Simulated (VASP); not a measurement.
# PbS (Pm-3m) in VASP: notebook

The runs below take PbS through single point, with revPBE+D4, PBE.

All numbers are computed with VASP 6.6.1; they aren't measurements. Logs are shortened: lines on timing, memory, paths and dates and some standing lists are left out, and cuts for length are marked.

## 1. The cell of the first run

Symmetry: Pm-3m, No. 221, cubic system. The conventional cell has a = 3.604 Å, b = 3.604 Å, c = 3.604 Å, α = 90.00°, β = 90.00°, γ = 90.00°. Pb (site symmetry m-3m) has 8 S at 3.12 Å and 6 Pb at 3.60 Å within 4.1 Å. S (site symmetry m-3m) has 8 Pb at 3.12 Å and 6 S at 3.60 Å within 4.1 Å.

## 2. Single point, revPBE+D4

INCAR reads:

```
SYSTEM = PbS
  ALGO = Normal
  EDIFF = 1E-6
  ENCUT = 520
  GGA = RE
  ISIF = 2
  ISMEAR = -1
  IVDW = 13
  LASPH = .TRUE.
  LCHARG = .FALSE.
  LREAL = .FALSE.
  LWAVE = .FALSE.
  NBANDS = 17
  NELM = 100
  PREC = Accurate
  SIGMA = 0.05
```

KPOINTS reads:

```
k-points
0
G
  7 7 7
  0 0 0
```

POSCAR reads:

```
PbS
1.0
    3.6041095539      0.0000000000      0.0000000000
    0.0000000000      3.6041095539      0.0000000000
    0.0000000000      0.0000000000      3.6041095539
Pb S
1 1
Direct
    0.0000000000      0.0000000000      0.0000000000
    0.5000000000      0.5000000000      0.5000000000
```

Potentials or basis: VASP PAW PBE potentials, release 64 (Pb_d, S).

Started as:

```console
cat potpaw_PBE.64/Pb_d/POTCAR potpaw_PBE.64/S/POTCAR > POTCAR
mpirun -np 1 vasp_std > vasp.out
```

OUTCAR:

```text
SYSTEM = PbS
   EDIFF = 1E-6
   ENCUT = 520
   GGA = RE
   ISIF = 2
   ISMEAR = -1
   IVDW = 13
   LASPH = .TRUE.
   LREAL = .FALSE.
   NELM = 100
   PREC = Accurate

 ion  position               nearest neighbor table
   1  0.000  0.000  0.000-   2 3.12   2 3.12   2 3.12   2 3.12   2 3.12   2 3.12   2 3.12   2 3.12

   2  0.500  0.500  0.500-   1 3.12   1 3.12   1 3.12   1 3.12   1 3.12   1 3.12   1 3.12   1 3.12

  LATTYP: Found a simple cubic cell.
 ALAT       =     3.6041095539

  Lattice vectors:

 A1 = (   3.6041095539,   0.0000000000,   0.0000000000)
 A2 = (   0.0000000000,   3.6041095539,   0.0000000000)
 A3 = (   0.0000000000,   0.0000000000,   3.6041095539)

Analysis of symmetry for initial positions (statically):
=====================================================================
 Subroutine PRICEL returns:
 Original cell was already a primitive cell.

 Routine SETGRP: Setting up the symmetry group for a
 simple cubic supercell.

 Subroutine GETGRP returns: Found 48 space group operations
 (whereof 48 operations were pure point group operations)
 out of a pool of 48 trial point group operations.

The static configuration has the point symmetry O_h .

Analysis of symmetry for dynamics (positions and initial velocities):
=====================================================================
 Subroutine PRICEL returns:
 Original cell was already a primitive cell.

 Routine SETGRP: Setting up the symmetry group for a
 simple cubic supercell.

 Subroutine GETGRP returns: Found 48 space group operations
 (whereof 48 operations were pure point group operations)
 out of a pool of 48 trial point group operations.

The dynamic configuration has the point symmetry O_h .

 Subroutine INISYM returns: Found 48 space group operations
 (whereof 48 operations are pure point group operations),
 and found     1 'primitive' translations

----------------------------------------------------------------------------------------

                                     Primitive cell

  volume of cell :      46.8160

  direct lattice vectors                    reciprocal lattice vectors
     3.604109554  0.000000000  0.000000000     0.277461044  0.000000000  0.000000000
     0.000000000  3.604109554  0.000000000     0.000000000  0.277461044  0.000000000
     0.000000000  0.000000000  3.604109554     0.000000000  0.000000000  0.277461044

  length of vectors
     3.604109554  3.604109554  3.604109554     0.277461044  0.277461044  0.277461044

  position of ions in fractional coordinates (direct lattice)
[... 74 lines left out ...]
   EDIFF  = 0.1E-05   stopping-criterion for ELM
   LREAL  =      F    real-space projection
   EDIFFG = 0.1E-04   stopping-criterion for IOM
   NSW    =      0    number of steps for IOM
   IBRION =     -1    ionic relax: 0-MD 1-quasi-New 2-CG
   NFREE  =      0    steps in history (QN), initial steepest desc. (CG)
   ISIF   =      2    stress and relaxation
   ISYM   =      2    0-nonsym 1-usesym 2-fastsym
   POTIM  = 0.5000    time-step for ionic-motion
   TEBEG  =    0.0;   TEEND  =   0.0 temperature during run
   PSTRESS=    0.0 pullay stress
   NELECT =      20.0000    total number of electrons
   NUPDOWN=      -1.0000    fix difference up-down
   EMIN   =  10.00;   EMAX   =-10.00  energy-range for DOS
   EFERMI =   0.00;   METHOD = LEGACY
   ISMEAR =    -1;   SIGMA  =   0.05  broadening in eV -4-tet -1-fermi 0-gaus
   EFERMI_NEDOS =   21; number of points for ismear=-14 and -15
   IALGO  =     38    algorithm
   IMIX   =      4    mixing-type and parameters
     AMIX     =   0.40;   BMIX     =  1.00
     AMIX_MAG =   1.60;   BMIX_MAG =  1.00
  volume/ion in A,a.u.               =      23.41       157.96
  Fermi-wavevector in a.u.,A,eV,Ry     =   1.232973  2.329981 20.683877  1.520222
  Thomas-Fermi vector in A             =   2.367722
   LORBIT       =      0    0 simple, 1 ext, 2 COOP (PROOUT), +10 PAW based schemes
   GGA     = RE    functional components
   LHFCALC =     F    Hartree Fock is set to
   AEXX    =    0.0000 exact exchange contribution
   IVDW    =    13    specifies the selected vdW correction
   LEPSILON=     F    determine dielectric tensor
   LRPA    =     F    only Hartree local field effects (RPA)
 non-spin polarized calculation
  energy-cutoff  :      520.00
  volume of cell :       46.82
 maximum number of plane-waves:      1275
 NGX is ok and might be reduce to    28
   NGX = 13   NGY = 13   NGZ = 13

 number of electron      19.9999997 magnetization

 Free energy of the ion-electron system (eV)
  ---------------------------------------------------
  ext. energy  EPLUGINS =         0.00000000
  ---------------------------------------------------
  free energy    TOTEN  =        -7.59990283 eV

  energy without entropy =       -7.59076777  energy(sigma->0) =       -7.59533530

 E-fermi :   6.6049     XC(G=0): -10.2831

 val. band max:        6.6003076664   @ k =   0.4286   0.4286   0.4286
 cond. band min:       7.5119156048   @ k =   0.4286   0.4286   0.4286
 fundamental gap:      0.9116079385
 Fermi energy:         6.6049066101

 k-point     1 :       0.0000    0.0000    0.0000
  band No.  band energies     occupation
      1     -10.2887      2.00000
      2     -10.2887      2.00000
      3     -10.0513      2.00000
      4     -10.0513      2.00000
      5     -10.0513      2.00000
      6      -6.7548      2.00000
[... 377 lines left out ...]
      4     -10.0071      2.00000
      5     -10.0071      2.00000
      6      -4.3251      2.00000
[... 9 lines left out ...]
     16      19.9103      0.00000
     17      23.3663      0.00000

------------------------ aborting loop because EDIFF is reached ----------------------------------------

  DFT-D4 for vdW energy calculation

  Edisp (eV):   -1.37574

  FORCE on cell =-STRESS in cart. coord.  units (eV):
  Direction    XX          YY          ZZ          XY          YZ          ZX
  --------------------------------------------------------------------------------------
  -------------------------------------------------------------------------------------
  Total      -0.03240    -0.03240    -0.03240    -0.00000    -0.00000     0.00000
  in kB      -1.10892    -1.10892    -1.10892    -0.00000    -0.00000     0.00000
  external pressure =       -1.11 kB  Pullay stress =        0.00 kB

 VOLUME and BASIS-vectors are now :
 -----------------------------------------------------------------------------
  energy-cutoff  :      520.00
  volume of cell :       46.82
      direct lattice vectors                 reciprocal lattice vectors
     3.604109554  0.000000000  0.000000000     0.277461044  0.000000000  0.000000000
     0.000000000  3.604109554  0.000000000     0.000000000  0.277461044  0.000000000
     0.000000000  0.000000000  3.604109554     0.000000000  0.000000000  0.277461044

 POSITION                                       TOTAL-FORCE (eV/Angst)
 -----------------------------------------------------------------------------------
      0.00000      0.00000      0.00000         0.000000      0.000000      0.000000
      1.80205      1.80205      1.80205         0.000000      0.000000      0.000000
 -----------------------------------------------------------------------------------
    total drift:                               -0.000000      0.000000      0.000000

  FREE ENERGIE OF THE ION-ELECTRON SYSTEM (eV)
  ---------------------------------------------------
  free  energy   TOTEN  =        -8.9756389085 eV

  energy  without entropy=       -8.9665038464  energy(sigma->0) =       -8.97107138
```

OSZICAR:

```text
N       E                     dE             d eps       ncg     rms          rms(c)
DAV:   1     0.161277010053E+03    0.16128E+03   -0.99718E+03   680   0.129E+03
DAV:   2     0.332998574749E+01   -0.15795E+03   -0.15183E+03   714   0.324E+02
DAV:   3    -0.795043449242E+01   -0.11280E+02   -0.11166E+02   878   0.906E+01
DAV:   4    -0.823052600519E+01   -0.28009E+00   -0.27984E+00   871   0.151E+01
DAV:   5    -0.823987966756E+01   -0.93537E-02   -0.93532E-02   991   0.271E+00    0.491E+00
DAV:   6    -0.760651840451E+01    0.63336E+00   -0.15789E+00  1028   0.910E+00    0.367E+00
DAV:   7    -0.760196442295E+01    0.45540E-02   -0.16392E-01   822   0.209E+00    0.213E+00
DAV:   8    -0.760447412265E+01   -0.25097E-02   -0.43636E-02   899   0.177E+00    0.376E-01
DAV:   9    -0.760025864302E+01    0.42155E-02   -0.27283E-02  1029   0.108E+00    0.173E-01
DAV:  10    -0.760009744971E+01    0.16119E-03   -0.46999E-03  1020   0.424E-01    0.119E-01
DAV:  11    -0.759989763961E+01    0.19981E-03   -0.78982E-04   923   0.187E-01    0.235E-02
DAV:  12    -0.759990271282E+01   -0.50732E-05   -0.80263E-05   776   0.580E-02    0.895E-03
DAV:  13    -0.759990283433E+01   -0.12151E-06   -0.11832E-06   810   0.118E-02
   1 F= -.89756389E+01 E0= -.89710714E+01  d E =-.913506E-02
```

It took 18 s on 1 thread of Intel Xeon Platinum 8259CL at 2.50GHz (Skylake/Cascade Lake), shared host; peak memory 0.15 GiB.

Results:

| Item | Value |
| --- | --- |
| Free energy | -8.9756 eV |
| Pressure | -0.1 GPa |
| Dispersion energy per atom | -0.688 eV |

Caveat: the PAW data sets were made with another functional, which shifts forces and pressure a little; spin-orbit coupling is left out, which moves the levels of the heavy elements; pairwise dispersion overbinds metals, which lowers pressure and volume.

## 3. Single point, PBE

This run uses another cell than the first one, of 24.39 Å³/atom, 1.042 times its volume.

INCAR reads:

```
SYSTEM = PbS
ALGO = Normal
EDIFF = 1E-7
ENCUT = 520
GGA = PE
ISIF = 2
ISMEAR = 0
LASPH = .True.
LCHARG = .False.
LREAL = .False.
LWAVE = .False.
NBANDS = 17
NELM = 80
PREC = Accurate
SIGMA = 0.025
```

KPOINTS reads:

```
k-points
0
Gamma
  7 7 7
  0 0 0
```

POSCAR reads:

```
PbS
1.0
    3.6536590000      0.0000000000      0.0000000000
    0.0000000000      3.6536590000      0.0000000000
    0.0000000000      0.0000000000      3.6536590000
Pb S
1 1
Direct
    0.0000000000      0.0000000000      0.0000000000
    0.5000000000      0.5000000000      0.5000000000
```

Potentials or basis: VASP PAW PBE potentials, release 64 (Pb_d, S).

Started as:

```console
cat potpaw_PBE.64/Pb_d/POTCAR potpaw_PBE.64/S/POTCAR > POTCAR
mpirun -np 1 vasp_std > vasp.out
```

It took 17 s on 1 thread of Intel Xeon Platinum 8259CL at 2.50GHz (Skylake/Cascade Lake), shared host; peak memory 0.16 GiB.

Results (log left out):

| Item | Value |
| --- | --- |
| Free energy | -8.2523 eV |
| Pressure | 0.2 GPa |
| Band gap on the k mesh | 0.10 eV, indirect (least direct gap 1.42 eV) |

Levels at points of the mesh, in eV from the valence-band top:
```
           k point  band 8  band 9  band 10  band 11  band 12  band 13
(0.00, 0.00, 0.00)   -1.45   -1.45    -1.45     5.61     5.61     6.64
```

Caveat: spin-orbit coupling is left out, which moves the levels of the heavy elements.

## 4. Single point, PBE

This run uses another cell than the first one, of 24.39 Å³/atom, 1.042 times its volume.

INCAR reads:

```
ALGO = Normal
EDIFF = 1E-7
ENCUT = 520
GGA = PE
ISIF = 2
ISMEAR = 0
LASPH = T
LCHARG = F
LREAL = F
LWAVE = F
NBANDS = 17
NELM = 80
PREC = Accurate
SIGMA = 0.026000000000000002
```

KPOINTS reads:

```
k-points
0
Gamma
  7 7 7
```

POSCAR is that of step 3.

Started as:

```console
cat potpaw_PBE.64/Pb_d/POTCAR potpaw_PBE.64/S/POTCAR > POTCAR
mpirun -np 1 vasp_std > vasp.out
```

It took 16 s on 1 thread of Intel Xeon Platinum 8259CL at 2.50GHz (Skylake/Cascade Lake), shared host; peak memory 0.16 GiB.

Results (log left out):

| Property | Result |
| --- | --- |
| Free energy | -8.2523 eV |
| Pressure | 0.2 GPa |
| Band gap on the k mesh | 0.10 eV, indirect (least direct gap 1.42 eV) |

Levels at points of the mesh, in eV from the valence-band top:
```csv
k point,band 8,band 9,band 10,band 11,band 12,band 13
"(0.00, 0.00, 0.00)",-1.45,-1.45,-1.45,5.61,5.61,6.64
```

Caveat: spin-orbit coupling is left out, which moves the levels of the heavy elements.

## 5. The runs side by side

```tsv
level	cell	smearing	gap on the mesh (eV)	pressure (GPa)
revPBE+D4	a = 3.604 Å, 2 atoms	fermi-dirac 0.05 eV	-	-0.1
PBE	a = 3.654 Å, 2 atoms	gaussian 0.025 eV	0.10	0.2
PBE	a = 3.654 Å, 2 atoms	gaussian 0.026 eV	0.10	0.2
```

Alike in all rows: task single point; potentials or basis VASP PAW PBE potentials, release 64 (Pb_d, S); no spin polarisation; k mesh 7 × 7 × 7; cutoff (eV) 520.

Caveats: spin-orbit coupling is left out, which moves the levels of the heavy elements; the PAW data sets were made with another functional, which shifts forces and pressure a little (some runs); pairwise dispersion overbinds metals, which lowers pressure and volume (some runs).

Absolute energies hang on the potentials; compare differences alone.
